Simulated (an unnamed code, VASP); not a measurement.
Si2W in VASP and in the unnamed code

```
CELL_PARAMETERS angstrom
-1.60125 1.60125 3.90787
1.60125 -1.60125 3.90787
1.60125 1.60125 -3.90787
ATOMIC_POSITIONS crystal
Si 0.33450 0.33450 0.00000
Si 0.66550 0.66550 0.00000
W 0.00000 0.00000 0.00000
```

Alike in both runs: functional PBEsol; k mesh 18 × 18 × 18; occupations gaussian, width 0.1 eV; no spin polarisation.

The unnamed code relaxed the structure, and its values are those at the end. VASP's run is a single point on that final structure, the one shown.

|  | VASP | unnamed code |
| --- | --- | --- |
| version | VASP 6.6.1 | unnamed code |
| potentials or method | VASP PAW PBE potentials, release 64 (Si, W_sv) | scalar-relativistic, plane waves, PAW |
| plane-wave cutoff (eV) | 520 | 420 |
| valence electrons in the cell | 22 | 22 |

|  | VASP | unnamed code | unnamed code less VASP |
| --- | --- | --- | --- |
| gap on the k mesh at the Fermi level (eV) | none | none | - |
| pressure (GPa) | 0.3 | 0.0 | -0.32 |

VASP's potentials were made for PBE, not for PBEsol. A gap of «none» marks a metal or a gap that the smearing closes.

Spin-orbit coupling is off throughout.

Run times:

- unnamed code: 48 s of wall time on 1 thread of an Intel Xeon 6975P-C (Granite Rapids), started by `dft run input.yaml --threads 1 --pin off --max-ram 2560MiB --backend cpu --events-out ev --progress --plain --runs-dir out`.

Each run was timed once on a host shared with other jobs, which can slow it. The unnamed code's time covers its whole relaxation, of 5 steps. The unnamed code was a development build. These times show the scale of the cost.
